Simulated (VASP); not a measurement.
# Al in VASP: single point with PBE

Aim: the single point of Al with PBE.

All numbers are computed with VASP 6.6.1; they aren't measurements. Logs are shortened: lines on timing, memory, paths and dates and some standing lists are left out, and cuts for length are marked.

## (1) The cell of the first run

The cell holds a sublattice, 4 atoms: a = 4.866 Å, b = 4.866 Å, c = 4.866 Å, α = 90.00°, β = 90.00°, γ = 90.00°.

## (2) Single point, PBE

INCAR

```
SYSTEM = Al
PREC = Accurate
ENCUT = 400
EDIFF = 1E-6
ISMEAR = 0
SIGMA = 0.1
LREAL = .False.
LASPH = .True.
NELM = 120
ALGO = Normal
ISIF = 2
LWAVE = .False.
LCHARG = .False.
GGA = PE
NBANDS = 14
GGA_COMPAT = .False.
```

KPOINTS

```
Automatic mesh
0
Gamma
  8 8 8
  0 0 0
```

POSCAR

```
Al
1.0
    4.8657922000      0.0000000000      0.0000000000
    0.0000000000      4.8657922000      0.0000000000
    0.0000000000      0.0000000000      4.8657922000
Al
4
Direct
    0.8444530800      0.8444530800      0.8444530800
    0.6555469200      0.1555469200      0.3444530800
    0.3444530800      0.6555469200      0.1555469200
    0.1555469200      0.3444530800      0.6555469200
```

Potentials or basis: VASP PAW PBE potentials, release 64 (Al).

Started as:

```sh
$ cat potpaw_PBE.64/Al/POTCAR > POTCAR
$ mpirun -np 1 vasp_std > vasp.out
```

OUTCAR:

```text
SYSTEM = Al
   PREC = Accurate
   ENCUT = 400
   EDIFF = 1E-6
   ISMEAR = 0
   LREAL = .False.
   LASPH = .True.
   NELM = 120
   ISIF = 2
   GGA = PE

 ion  position               nearest neighbor table
   1  0.844  0.844  0.844-   2 3.01   3 3.01   4 3.01   2 3.01   4 3.01   3 3.01
   2  0.656  0.156  0.344-   1 3.01   3 3.01   4 3.01   1 3.01   3 3.01   4 3.01
   3  0.344  0.656  0.156-   1 3.01   2 3.01   4 3.01   4 3.01   2 3.01   1 3.01
   4  0.156  0.344  0.656-   1 3.01   2 3.01   3 3.01   3 3.01   1 3.01   2 3.01

  LATTYP: Found a simple cubic cell.
 ALAT       =     4.8657922000

  Lattice vectors:

 A1 = (   4.8657922000,   0.0000000000,   0.0000000000)
 A2 = (   0.0000000000,   4.8657922000,   0.0000000000)
 A3 = (   0.0000000000,   0.0000000000,   4.8657922000)

Analysis of symmetry for initial positions (statically):
=====================================================================
 Subroutine PRICEL returns:
 Original cell was already a primitive cell.

 Routine SETGRP: Setting up the symmetry group for a
 simple cubic supercell.

 Subroutine GETGRP returns: Found 12 space group operations
 (whereof  3 operations were pure point group operations)
 out of a pool of 48 trial point group operations.

The static configuration has the point symmetry C_3 .
 The point group associated with its full space group is T   .

Analysis of symmetry for dynamics (positions and initial velocities):
=====================================================================
 Subroutine PRICEL returns:
 Original cell was already a primitive cell.

 Routine SETGRP: Setting up the symmetry group for a
 simple cubic supercell.

 Subroutine GETGRP returns: Found 12 space group operations
 (whereof  3 operations were pure point group operations)
 out of a pool of 48 trial point group operations.

The dynamic configuration has the point symmetry C_3 .
 The point group associated with its full space group is T   .

 Subroutine INISYM returns: Found 12 space group operations
 (whereof  3 operations are pure point group operations),
 and found     1 'primitive' translations

----------------------------------------------------------------------------------------

                                     Primitive cell

  volume of cell :     115.2022

  direct lattice vectors                    reciprocal lattice vectors
     4.865792200  0.000000000  0.000000000     0.205516380  0.000000000  0.000000000
     0.000000000  4.865792200  0.000000000     0.000000000  0.205516380  0.000000000
     0.000000000  0.000000000  4.865792200     0.000000000  0.000000000  0.205516380

  length of vectors
     4.865792200  4.865792200  4.865792200     0.205516380  0.205516380  0.205516380

  position of ions in fractional coordinates (direct lattice)
     0.844453080  0.844453080  0.844453080
     0.655546920  0.155546920  0.344453080
     0.344453080  0.655546920  0.155546920
     0.155546920  0.344453080  0.655546920

  ion indices of the primitive-cell ions
   primitive index   ion index
                 1           1
                 2           2
                 3           3
                 4           4

----------------------------------------------------------------------------------------

 KPOINTS: Automatic mesh

Automatic generation of k-mesh.
 Grid dimensions read from file:
 generate k-points for:    8    8    8

 Generating k-lattice:

  Cartesian coordinates                     Fractional coordinates (reciprocal lattice)
     0.025689548  0.000000000  0.000000000     0.125000000  0.000000000  0.000000000
     0.000000000  0.025689548  0.000000000     0.000000000  0.125000000  0.000000000
     0.000000000  0.000000000  0.025689548     0.000000000  0.000000000  0.125000000

  Length of vectors
     0.025689548  0.025689548  0.025689548

  Shift w.r.t. Gamma in fractional coordinates (k-lattice)
     0.000000000  0.000000000  0.000000000

 Subroutine IBZKPT returns following result:
 ===========================================

 Found     45 irreducible k-points:

 Following reciprocal coordinates:
            Coordinates               Weight
  0.000000  0.000000  0.000000      1.000000
  0.125000  0.000000  0.000000      6.000000
  0.250000  0.000000  0.000000      6.000000
  0.375000  0.000000  0.000000      6.000000
  0.500000  0.000000  0.000000      3.000000
  0.125000  0.125000  0.000000     12.000000
[... 16 lines left out ...]
  0.250000  0.125000  0.125000     24.000000
  0.375000  0.125000  0.125000     24.000000
 [... further k-points ...]
   k-points           NKPTS =     45   k-points in BZ     NKDIM =     45   number of bands    NBANDS=     14
   number of dos      NEDOS =    301   number of ions     NIONS =      4
   total plane-waves  NPLWV =  32768
   dimension x,y,z NGX =    32 NGY =   32 NGZ =   32
   dimension x,y,z NGXF=    64 NGYF=   64 NGZF=   64
   ions per type =               4
   NGX,Y,Z   is equivalent  to a cutoff of  10.93, 10.93, 10.93 a.u.
   NGXF,Y,Z  is equivalent  to a cutoff of  21.87, 21.87, 21.87 a.u.
 SYSTEM =  Al
   PREC   = accura    normal or accurate (medium, high low for compatibility)
   ISTART =      0    job   : 0-new  1-cont  2-samecut
   ICHARG =      2    charge: 1-file 2-atom 10-const
   ISPIN  =      1    spin polarized calculation?
   LNONCOLLINEAR =      F non collinear calculations
   LSORBIT =      F    spin-orbit coupling
   LASPH  =      T    aspherical Exc in radial PAW
   ENCUT  =  400.0 eV  29.40 Ry    5.42 a.u.   7.93  7.93  7.93*2*pi/ulx,y,z
   NELM   =    120;   NELMIN=  2; NELMDL= -5     # of ELM steps
   EDIFF  = 0.1E-05   stopping-criterion for ELM
   LREAL  =      F    real-space projection
   EDIFFG = 0.1E-04   stopping-criterion for IOM
   NSW    =      0    number of steps for IOM
   IBRION =     -1    ionic relax: 0-MD 1-quasi-New 2-CG
   NFREE  =      0    steps in history (QN), initial steepest desc. (CG)
   ISIF   =      2    stress and relaxation
   ISYM   =      2    0-nonsym 1-usesym 2-fastsym
   POTIM  = 0.5000    time-step for ionic-motion
   TEBEG  =    0.0;   TEEND  =   0.0 temperature during run
   PSTRESS=    0.0 pullay stress
   NELECT =      12.0000    total number of electrons
   NUPDOWN=      -1.0000    fix difference up-down
   EMIN   =  10.00;   EMAX   =-10.00  energy-range for DOS
   EFERMI =   0.00;   METHOD = LEGACY
   ISMEAR =     0;   SIGMA  =   0.10  broadening in eV -4-tet -1-fermi 0-gaus
   EFERMI_NEDOS =   21; number of points for ismear=-14 and -15
   IALGO  =     38    algorithm
   IMIX   =      4    mixing-type and parameters
     AMIX     =   0.40;   BMIX     =  1.00
     AMIX_MAG =   1.60;   BMIX_MAG =  1.00
  volume/ion in A,a.u.               =      28.80       194.36
  Fermi-wavevector in a.u.,A,eV,Ry     =   0.770280  1.455617  8.072752  0.593331
  Thomas-Fermi vector in A             =   1.871449
   LORBIT       =      0    0 simple, 1 ext, 2 COOP (PROOUT), +10 PAW based schemes
   GGA     = PE    functional components
   LHFCALC =     F    Hartree Fock is set to
   AEXX    =    0.0000 exact exchange contribution
   IVDW    =     0    specifies the selected vdW correction
   LEPSILON=     F    determine dielectric tensor
   LRPA    =     F    only Hartree local field effects (RPA)
 non-spin polarized calculation
 Gauss-broadening in eV      SIGMA  =   0.10
  energy-cutoff  :      400.00
  volume of cell :      115.20
 maximum number of plane-waves:      2176
   NGX = 15   NGY = 15   NGZ = 15

 number of electron      12.0000001 magnetization

 Free energy of the ion-electron system (eV)
  ---------------------------------------------------
  ext. energy  EPLUGINS =         0.00000000
  ---------------------------------------------------
  free energy    TOTEN  =       -12.44826225 eV

  energy without entropy =      -12.43790795  energy(sigma->0) =      -12.44308510

 E-fermi :   2.9193     XC(G=0):  -8.1747

 val. band max:        2.9120683642   @ k =   0.2500   0.1250   0.1250
 cond. band min:       2.9994723102   @ k =   0.3750   0.0000   0.0000
 fundamental gap:      0.0874039460
 Fermi energy:         2.9192807846

 k-point     1 :       0.0000    0.0000    0.0000
  band No.  band energies     occupation
      1      -4.8476      2.00000
      2       0.1205      2.00000
      3       0.1205      2.00000
      4       0.1205      2.00000
      5       2.6789      1.99932
      6       2.6789      1.99932
      7       2.6789      1.99932
      8       5.7119      0.00000
      9       5.7119      0.00000
     10       5.7119      0.00000
     11       6.6815      0.00000
     12       6.6815      0.00000
     13       7.4070      0.00000
     14       7.4070      0.00000

 k-point     2 :       0.1250    0.0000    0.0000
  band No.  band energies     occupation
      1      -4.7553      2.00000
      2      -0.7406      2.00000
      3       0.2131      2.00000
      4       0.7626      2.00000
      5       2.2473      2.00000
      6       2.7415      1.98807
      7       3.5788      0.00000
      8       4.6591      0.00000
      9       5.1602      0.00000
     10       6.1234      0.00000
     11       6.2030      0.00000
     12       7.0298      0.00000
     13       7.5645      0.00000
     14       7.5976      0.00000
[... 343 lines left out ...]
      1      -4.2981      2.00000
      2      -1.6298      2.00000
      3      -0.2389      2.00000
      4       1.0876      2.00000
      5       2.4342      2.00000
      6       2.9121      1.08124
      7       3.4086      0.00000
      8       4.4979      0.00000
      9       4.7600      0.00000
     10       5.7341      0.00000
     11       6.0962      0.00000
     12       6.9297      0.00000
     13       7.7174      0.00000
     14       8.3062      0.00000

 k-point    24 :       0.3750    0.1250    0.1250
  band No.  band energies     occupation
      1      -3.8469      2.00000
      2      -2.4658      2.00000
      3       0.1647      2.00000
      4       1.3325      2.00000
      5       1.7453      2.00000
      6       2.7290      1.99287
      7       3.3731      0.00000
      8       4.3392      0.00000
      9       5.1115      0.00000
     10       5.5951      0.00000
     11       6.3038      0.00000
     12       6.8211      0.00000
     13       7.7248      0.00000
     14       8.3877      0.00000

 [... further k-points ...]

------------------------ aborting loop because EDIFF is reached ----------------------------------------

  FORCE on cell =-STRESS in cart. coord.  units (eV):
  Direction    XX          YY          ZZ          XY          YZ          ZX
  --------------------------------------------------------------------------------------
  -------------------------------------------------------------------------------------
  Total       -6.4428888     -6.4428888     -6.4428888      0.0000000      0.0000000      0.0000000
  in kB      -89.6046495    -89.6046495    -89.6046495      0.0000000      0.0000000      0.0000000
  external PRESSURE =     -89.6046495 kB  Pullay stress =       0.0000000 kB

 VOLUME and BASIS-vectors are now :
 -----------------------------------------------------------------------------
  energy-cutoff  :      400.00
  volume of cell :      115.20
      direct lattice vectors                 reciprocal lattice vectors
     4.865792200  0.000000000  0.000000000     0.205516380  0.000000000  0.000000000
     0.000000000  4.865792200  0.000000000     0.000000000  0.205516380  0.000000000
     0.000000000  0.000000000  4.865792200     0.000000000  0.000000000  0.205516380

 POSITION                                       TOTAL-FORCE (eV/Angst)
 -----------------------------------------------------------------------------------
      4.10893      4.10893      4.10893         0.076255      0.076255      0.076255
      3.18976      0.75686      1.67604        -0.076255     -0.076255      0.076255
      1.67604      3.18976      0.75686         0.076255     -0.076255     -0.076255
      0.75686      1.67604      3.18976        -0.076255      0.076255     -0.076255
 -----------------------------------------------------------------------------------
    total drift:                                0.000000      0.000000     -0.000000

  FREE ENERGIE OF THE ION-ELECTRON SYSTEM (eV)
  ---------------------------------------------------
  free  energy   TOTEN  =       -12.4482622453 eV

  energy  without entropy=      -12.4379079527  energy(sigma->0) =      -12.44308510
```

Wall time 19 s (1 thread of AMD EPYC 7R13 (Zen 3), shared host); peak memory 0.15 GiB.

Results:

```yaml
Free_energy: -12.4483 eV
Pressure: -9.0 GPa
Largest_force: 0.132 eV/Å
Band_gap_on_the_k_mesh: zero (bands 6 and 7 overlap by 2.24 eV)
```

Forces on the atoms (eV/Å):
```
Al   0.076  0.076  0.076
Al  -0.076 -0.076  0.076
Al   0.076 -0.076 -0.076
Al  -0.076  0.076 -0.076
```

Levels at points of the mesh, in eV from the Fermi level:
```csv
k point,band 4,band 5,band 6,band 7,band 8,band 9
"(0.00, 0.00, 0.00)",-2.80,-0.24,-0.24,-0.24,2.79,2.79
"(0.50, 0.00, 0.00)",-1.34,-0.39,-0.39,-0.02,-0.02,1.77
"(0.50, 0.50, 0.00)",-4.12,0.34,0.34,1.67,1.67,1.79
"(0.50, 0.50, 0.50)",-4.21,-1.82,-1.82,-1.82,-1.82,6.80
```

The gap in the log of VASP goes by the Fermi energy; the results here count the filled bands.